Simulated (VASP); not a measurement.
# Cs2RbP (P1) in VASP: single point with PBEsol

Aim: the single point of Cs2RbP with PBEsol.

All numbers are computed with VASP 6.6.1; they aren't measurements. Logs are shortened: lines on timing, memory, paths and dates and some standing lists are left out, and cuts for length are marked.

**1. The cell of the first run**

The typed cell holds 8 atoms: a = 8.270 Å, b = 6.314 Å, c = 5.817 Å, α = 90.02°, β = 90.01°, γ = 88.64°.

**2. Single point, PBEsol**

Input file INCAR:

```
SYSTEM = Cs2RbP
PREC = Accurate
ENCUT = 500
EDIFF = 1E-6
ISMEAR = -1
SIGMA = 0.05
LREAL = .FALSE.
LASPH = .TRUE.
NELM = 120
ALGO = Normal
ISIF = 2
LWAVE = .FALSE.
LCHARG = .TRUE.
GGA = PS
LELF = .TRUE.
LVHAR = .TRUE.
NBANDS = 42
GGA_COMPAT = .FALSE.
```

Input file KPOINTS:

```
regular mesh
0
G
  2 2 4
  0 0 0
```

Input file POSCAR:

```
Cs2RbP
1.0
    5.8371333773     -5.8577930877     -0.0094716619
    4.5768333991      4.3497806842      0.0004118867
    0.0022070548     -0.0059448709      5.8167365165
Cs Rb P
4 2 2
Direct
    0.9966421352      0.7032286431      0.3170300534
   -0.0067801069      0.3082419885      0.8168219646
    0.2641199839      0.1451423444      0.3167054250
    0.7258284315      0.8663105895      0.8172043457
    0.5016812684      0.6879438487      0.3170861555
    0.4881027877      0.3236886676     -0.1830554098
    0.2602939924      0.7984079239      0.8169226771
    0.7294809105      0.2129796549      0.3170543032
```

Potentials or basis: VASP PAW PBE potentials, release 64 (Cs_sv, Rb_sv, P).

Run with:

```bash
cat potpaw_PBE.64/Cs_sv/POTCAR potpaw_PBE.64/Rb_sv/POTCAR potpaw_PBE.64/P/POTCAR > POTCAR
mpirun -np 1 vasp_std > vasp.out
```

OUTCAR:

```text
SYSTEM = Cs2RbP
   PREC = Accurate
   ENCUT = 500
   EDIFF = 1E-6
   ISMEAR = -1
   LREAL = .FALSE.
   LASPH = .TRUE.
   NELM = 120
   ISIF = 2
   GGA = PS

 ion  position               nearest neighbor table
   1  0.997  0.703  0.317-   5 4.10   5 4.18
   2  0.993  0.308  0.817-   6 4.10   6 4.18
   3  0.264  0.145  0.317-   5 3.45   6 3.64   6 3.64   5 3.99
   4  0.726  0.866  0.817-   6 3.45   5 3.64   5 3.64   6 3.99
   5  0.502  0.688  0.317-   3 3.45   8 3.50   7 3.59   7 3.59   4 3.64   4 3.64   6 3.71   6 3.71
                             8 3.85   3 3.99   1 4.10   1 4.18   6 4.95   6 4.96
   6  0.488  0.324  0.817-   4 3.45   7 3.50   8 3.59   8 3.59   3 3.64   3 3.64   5 3.71   5 3.71
                             7 3.85   4 3.99   2 4.10   2 4.18   5 4.95   5 4.96
   7  0.260  0.798  0.817-   6 3.50   5 3.59   5 3.59   6 3.85
   8  0.729  0.213  0.317-   5 3.50   6 3.59   6 3.59   5 3.85

  LATTYP: Found a triclinic cell.
 ALAT       =     6.3141108743
 B/A-ratio  =     1.3096982776
 C/A-ratio  =     0.9212286716
 COS(alpha) =     0.0001535792
 COS(beta)  =     0.0003638067
 COS(gamma) =     0.0236611469

  Lattice vectors:

 A1 = (   4.5768333991,   4.3497806842,   0.0004118867)
 A2 = (   5.8371333773,  -5.8577930877,  -0.0094716619)
 A3 = (  -0.0022070548,   0.0059448709,  -5.8167365165)

Analysis of symmetry for initial positions (statically):
=====================================================================
 Subroutine PRICEL returns:
 Original cell was already a primitive cell.

 Routine SETGRP: Setting up the symmetry group for a
 triclinic supercell.

 Subroutine GETGRP returns: Found  1 space group operations
 (whereof  1 operations were pure point group operations)
 out of a pool of  2 trial point group operations.

The static configuration has the point symmetry C_1 .

Analysis of symmetry for dynamics (positions and initial velocities):
=====================================================================
 Subroutine PRICEL returns:
 Original cell was already a primitive cell.

 Routine SETGRP: Setting up the symmetry group for a
 triclinic supercell.

 Subroutine GETGRP returns: Found  1 space group operations
 (whereof  1 operations were pure point group operations)
 out of a pool of  2 trial point group operations.

The dynamic configuration has the point symmetry C_1 .

 Subroutine INISYM returns: Found  1 space group operations
 (whereof  1 operations are pure point group operations),
 and found     1 'primitive' translations

----------------------------------------------------------------------------------------

                                     Primitive cell

  volume of cell :     303.6363

  direct lattice vectors                    reciprocal lattice vectors
     5.837133377 -5.857793088 -0.009471662     0.083328414 -0.087678034 -0.000121227
     4.576833399  4.349780684  0.000411887     0.112217467  0.111821574  0.000071706
     0.002207055 -0.005944871  5.816736516     0.000127741 -0.000150688  0.171917504

  length of vectors
     8.269580137  6.314110874  5.816739973     0.120958989  0.158419788  0.171917617

  position of ions in fractional coordinates (direct lattice)
     0.996642135  0.703228643  0.317030053
     0.993219893  0.308241989  0.816821965
     0.264119984  0.145142344  0.316705425
     0.725828431  0.866310590  0.817204346
     0.501681268  0.687943849  0.317086156
     0.488102788  0.323688668  0.816944590
     0.260293992  0.798407924  0.816922677
     0.729480911  0.212979655  0.317054303

  ion indices of the primitive-cell ions
   primitive index   ion index
                 1           1
                 2           2
                 3           3
                 4           4
                 5           5
                 6           6
                 7           7
                 8           8

----------------------------------------------------------------------------------------

 KPOINTS: regular mesh

Automatic generation of k-mesh.
 Grid dimensions read from file:
 generate k-points for:    2    2    4

 Generating k-lattice:

  Cartesian coordinates                     Fractional coordinates (reciprocal lattice)
     0.041664207 -0.043839017 -0.000060613     0.500000000 -0.000000000  0.000000000
     0.056108733  0.055910787  0.000035853    -0.000000000  0.500000000 -0.000000000
     0.000031935 -0.000037672  0.042979376     0.000000000  0.000000000  0.250000000

  Length of vectors
     0.060479495  0.079209894  0.042979404

  Shift w.r.t. Gamma in fractional coordinates (k-lattice)
     0.000000000  0.000000000  0.000000000

 Subroutine IBZKPT returns following result:
 ===========================================

 Found     12 irreducible k-points:

 Following reciprocal coordinates:
            Coordinates               Weight
  0.000000  0.000000  0.000000      1.000000
  0.500000 -0.000000  0.000000      1.000000
 -0.000000  0.500000  0.000000      1.000000
  0.500000  0.500000  0.000000      1.000000
  0.000000  0.000000  0.250000      2.000000
  0.500000 -0.000000  0.250000      2.000000
  0.000000  0.500000  0.250000      2.000000
  0.500000  0.500000  0.250000      2.000000
  0.000000  0.000000  0.500000      1.000000
  0.500000  0.000000  0.500000      1.000000
  0.000000  0.500000  0.500000      1.000000
  0.500000  0.500000  0.500000      1.000000
   k-points           NKPTS =     12   k-points in BZ     NKDIM =     12   number of bands    NBANDS=     42
   number of dos      NEDOS =    301   number of ions     NIONS =      8
   total plane-waves  NPLWV = 120960
   dimension x,y,z NGX =    60 NGY =   48 NGZ =   42
   dimension x,y,z NGXF=   120 NGYF=   96 NGZF=   84
   ions per type =               4   2   2
   NGX,Y,Z   is equivalent  to a cutoff of  12.06, 12.64, 12.00 a.u.
   NGXF,Y,Z  is equivalent  to a cutoff of  24.12, 25.28, 24.01 a.u.
 SYSTEM =  Cs2RbP
   PREC   = accura    normal or accurate (medium, high low for compatibility)
   ISTART =      0    job   : 0-new  1-cont  2-samecut
   ICHARG =      2    charge: 1-file 2-atom 10-const
   ISPIN  =      1    spin polarized calculation?
   LNONCOLLINEAR =      F non collinear calculations
   LSORBIT =      F    spin-orbit coupling
   LASPH  =      T    aspherical Exc in radial PAW
   ENCUT  =  500.0 eV  36.75 Ry    6.06 a.u.  15.08 11.51 10.61*2*pi/ulx,y,z
   NELM   =    120;   NELMIN=  2; NELMDL= -5     # of ELM steps
   EDIFF  = 0.1E-05   stopping-criterion for ELM
   LREAL  =      F    real-space projection
   EDIFFG = 0.1E-04   stopping-criterion for IOM
   NSW    =      0    number of steps for IOM
   IBRION =     -1    ionic relax: 0-MD 1-quasi-New 2-CG
   NFREE  =      0    steps in history (QN), initial steepest desc. (CG)
   ISIF   =      2    stress and relaxation
   ISYM   =      2    0-nonsym 1-usesym 2-fastsym
   POTIM  = 0.5000    time-step for ionic-motion
   TEBEG  =    0.0;   TEEND  =   0.0 temperature during run
   PSTRESS=    0.0 pullay stress
   NELECT =      64.0000    total number of electrons
   NUPDOWN=      -1.0000    fix difference up-down
   EMIN   =  10.00;   EMAX   =-10.00  energy-range for DOS
   EFERMI =   0.00;   METHOD = LEGACY
   ISMEAR =    -1;   SIGMA  =   0.05  broadening in eV -4-tet -1-fermi 0-gaus
   EFERMI_NEDOS =   21; number of points for ismear=-14 and -15
   IALGO  =     38    algorithm
   IMIX   =      4    mixing-type and parameters
     AMIX     =   0.40;   BMIX     =  1.00
     AMIX_MAG =   1.60;   BMIX_MAG =  1.00
  volume/ion in A,a.u.               =      37.95       256.13
  Fermi-wavevector in a.u.,A,eV,Ry     =   0.974280  1.841121 12.914931  0.949221
  Thomas-Fermi vector in A             =   2.104727
   LORBIT       =      0    0 simple, 1 ext, 2 COOP (PROOUT), +10 PAW based schemes
   GGA     = PS    functional components
   LHFCALC =     F    Hartree Fock is set to
   AEXX    =    0.0000 exact exchange contribution
   IVDW    =     0    specifies the selected vdW correction
   LEPSILON=     F    determine dielectric tensor
   LRPA    =     F    only Hartree local field effects (RPA)
 non-spin polarized calculation
  energy-cutoff  :      500.00
  volume of cell :      303.64
 maximum number of plane-waves:      7724
   NGX = 31   NGY = 23   NGZ = 21

 number of electron      64.0000002 magnetization

 Free energy of the ion-electron system (eV)
  ---------------------------------------------------
  ext. energy  EPLUGINS =         0.00000000
  ---------------------------------------------------
  free energy    TOTEN  =       -18.51503553 eV

  energy without entropy =      -18.51497154  energy(sigma->0) =      -18.51500353

 E-fermi :   2.8851     XC(G=0):  -8.5372

 val. band max:        2.4554909279   @ k =   0.0000   0.5000   0.5000
 cond. band min:       3.2614925404   @ k =   0.0000   0.0000   0.0000
 fundamental gap:      0.8060016125
 Fermi energy:         2.8850593430

 k-point     1 :       0.0000    0.0000    0.0000
  band No.  band energies     occupation
      1     -25.2757      2.00000
      2     -25.2077      2.00000
      3     -20.5303      2.00000
      4     -20.4494      2.00000
      5     -20.1233      2.00000
      6     -20.0441      2.00000
[... 34 lines left out ...]
     41       5.7565      0.00000
     42       6.0183      0.00000

 k-point     2 :       0.5000   -0.0000    0.0000
  band No.  band energies     occupation
      1     -25.2757      2.00000
      2     -25.2077      2.00000
      3     -20.5317      2.00000
      4     -20.4487      2.00000
      5     -20.1226      2.00000
      6     -20.0443      2.00000
[... 34 lines left out ...]
     41       6.1862      0.00000
     42       6.2369      0.00000

 k-point     3 :      -0.0000    0.5000    0.0000
  band No.  band energies     occupation
      1     -25.2714      2.00000
      2     -25.2114      2.00000
      3     -20.4897      2.00000
      4     -20.4535      2.00000
      5     -20.1915      2.00000
      6     -20.0176      2.00000
[... 357 lines left out ...]
      4     -20.4575      2.00000
      5     -20.1207      2.00000
      6     -20.1205      2.00000
[... 34 lines left out ...]
     41       5.8690      0.00000
     42       5.8802      0.00000

 k-point    12 :       0.5000    0.5000    0.5000
  band No.  band energies     occupation
      1     -25.2409      2.00000
      2     -25.2406      2.00000
      3     -20.4580      2.00000
      4     -20.4576      2.00000
      5     -20.1208      2.00000
      6     -20.1206      2.00000
[... 34 lines left out ...]
     41       6.2231      0.00000
     42       6.2265      0.00000

------------------------ aborting loop because EDIFF is reached ----------------------------------------

  FORCE on cell =-STRESS in cart. coord.  units (eV):
  Direction    XX          YY          ZZ          XY          YZ          ZX
  --------------------------------------------------------------------------------------
  -------------------------------------------------------------------------------------
  Total        0.1726537      0.1681313      0.1739883     -0.0018383     -0.0014119      0.0014056
  in kB        0.9110301      0.8871674      0.9180723     -0.0097002     -0.0074499      0.0074166
  external PRESSURE =       0.9054233 kB  Pullay stress =       0.0000000 kB

 VOLUME and BASIS-vectors are now :
 -----------------------------------------------------------------------------
  energy-cutoff  :      500.00
  volume of cell :      303.64
      direct lattice vectors                 reciprocal lattice vectors
     5.837133377 -5.857793088 -0.009471662     0.083328414 -0.087678034 -0.000121227
     4.576833399  4.349780684  0.000411887     0.112217467  0.111821574  0.000071706
     0.002207055 -0.005944871  5.816736516     0.000127741 -0.000150688  0.171917504

 POSITION                                       TOTAL-FORCE (eV/Angst)
 -----------------------------------------------------------------------------------
      9.03679     -2.78112      1.83493         0.001069     -0.001266      0.000358
      7.21013     -4.48215      4.74196        -0.001469      0.001257     -0.000055
      2.20669     -0.91771      1.83975         0.007925      0.001564      0.000896
      8.20352     -0.48835      4.74694        -0.008046      0.000381     -0.000750
      6.07768      0.05177      1.83994        -0.002695     -0.002857      0.000229
      4.33239     -1.45609      4.74746         0.002474      0.000119     -0.000671
      5.17535      1.94329      4.74969        -0.002969      0.000798      0.000250
      5.23355     -3.34862      1.83740         0.003712      0.000005     -0.000257
 -----------------------------------------------------------------------------------
    total drift:                               -0.000024      0.000049     -0.000723

  FREE ENERGIE OF THE ION-ELECTRON SYSTEM (eV)
  ---------------------------------------------------
  free  energy   TOTEN  =       -18.5150355341 eV

  energy  without entropy=      -18.5149715353  energy(sigma->0) =      -18.51500353
```

Wall time 3.2 min (1 thread of Intel Xeon 8259CL, shared host); peak memory 0.4 GiB.

What came out:

| Property | Result |
| --- | --- |
| Free energy | -18.5150 eV |
| Pressure | 0.1 GPa |
| Largest force | 0.008 eV/Å |
| Band gap on the k mesh | 0.81 eV (least direct gap 1.04 eV) |

Forces in eV/Å, atoms in the order of the input:
```
Cs   0.001 -0.001  0.000
Cs  -0.001  0.001  0.000
Cs   0.008  0.002  0.001
Cs  -0.008  0.000 -0.001
Rb  -0.003 -0.003  0.000
Rb   0.002  0.000 -0.001
P   -0.003  0.001  0.000
P    0.004  0.000  0.000
```

Levels at points of the mesh, in eV from the valence-band top:
```tsv
k point	band 30	band 31	band 32	band 33	band 34	band 35
(0.00, 0.00, 0.00)	-0.31	-0.28	-0.23	0.81	1.41	1.53
(0.50, 0.00, 0.00)	-0.27	-0.22	-0.21	1.79	1.80	1.86
(0.00, 0.50, 0.00)	-0.36	-0.18	-0.13	1.61	1.89	2.27
(0.50, 0.50, 0.00)	-0.42	-0.41	-0.41	1.94	2.31	2.63
(0.00, 0.00, 0.50)	-0.34	-0.21	-0.21	1.99	1.99	2.39
(0.50, 0.00, 0.50)	-0.46	-0.34	-0.34	2.51	2.51	2.65
(0.00, 0.50, 0.50)	-0.10	0.00	0.00	1.64	1.64	1.82
(0.50, 0.50, 0.50)	-0.37	-0.23	-0.22	1.87	1.87	2.40
```

Caveat: the k points lie up to 0.50 Å⁻¹ apart; the PAW data sets were made with another functional, which shifts forces and pressure a little; spin-orbit coupling is left out, which moves the levels of the heavy elements. A k mesh can miss the band edges.
